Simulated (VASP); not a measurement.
Set up this calculation in VASP 6.6.1, as the native input.

* Task: single point
* Functional: PBEsol
* Dispersion: D4
* Potentials or basis: VASP PAW PBE potentials, release 64 (Se, In_d)
* Cutoff: 400 eV
* k mesh: 12 × 12 × 1
* Occupations: gaussian, width 0.03 eV
* Spin: no spin polarisation
* Dipole correction: yes
* Further INCAR settings: ALGO = Normal; EDIFF = 1e-06; NBANDS = 27; NELMDL = -8

The structure of InSe lies in POSCAR:

```
InSe
1.0
    3.9664111344      0.0000000000      0.0000000000
   -1.9832055672      3.4350128042      0.0000000000
    0.0000000000      0.0000000000     34.5200000026
Se In
2 2
Direct
    0.6666666667      0.3333333333      0.2029569559
    0.6666666667      0.3333333333      0.3578773430
    0.3333333333      0.6666666667      0.2404390499
    0.3333333333      0.6666666667      0.3203952490
```

One way to write it, as run:

INCAR

```
ALGO = Normal
DIPOL = 0.5 0.5 0.280
EDIFF = 1E-6
ENCUT = 400
GGA = PS
GGA_COMPAT = False
IDIPOL = 3
ISIF = 2
ISMEAR = 0
IVDW = 13
LASPH = True
LCHARG = False
LDIPOL = True
LREAL = False
LWAVE = False
NBANDS = 27
NELM = 120
NELMDL = -8
PREC = Accurate
SIGMA = 0.03
```

KPOINTS

```
k-points
0
Gamma
  12 12 1
```

Potentials or basis: VASP PAW PBE potentials, release 64 (Se, In_d).

The run is started by

```bash
$ cat potpaw_PBE.64/Se/POTCAR potpaw_PBE.64/In_d/POTCAR > POTCAR
$ mpirun -np 1 vasp_std > vasp.out
```

Results of the run:

```json
{
 "Largest force": "0.020 eV/Å",
 "Band gap on the k mesh": "1.76 eV (least direct gap 1.84 eV)",
 "Dispersion energy per atom": "-0.136 eV"
}
```

Caveat: the PAW data sets were made with another functional, which shifts forces and pressure a little; spin-orbit coupling is left out, which moves the levels of the heavy elements.

It took 2.7 min on 1 thread of Intel Xeon 8481C (shared host), peak memory 0.52 GiB.
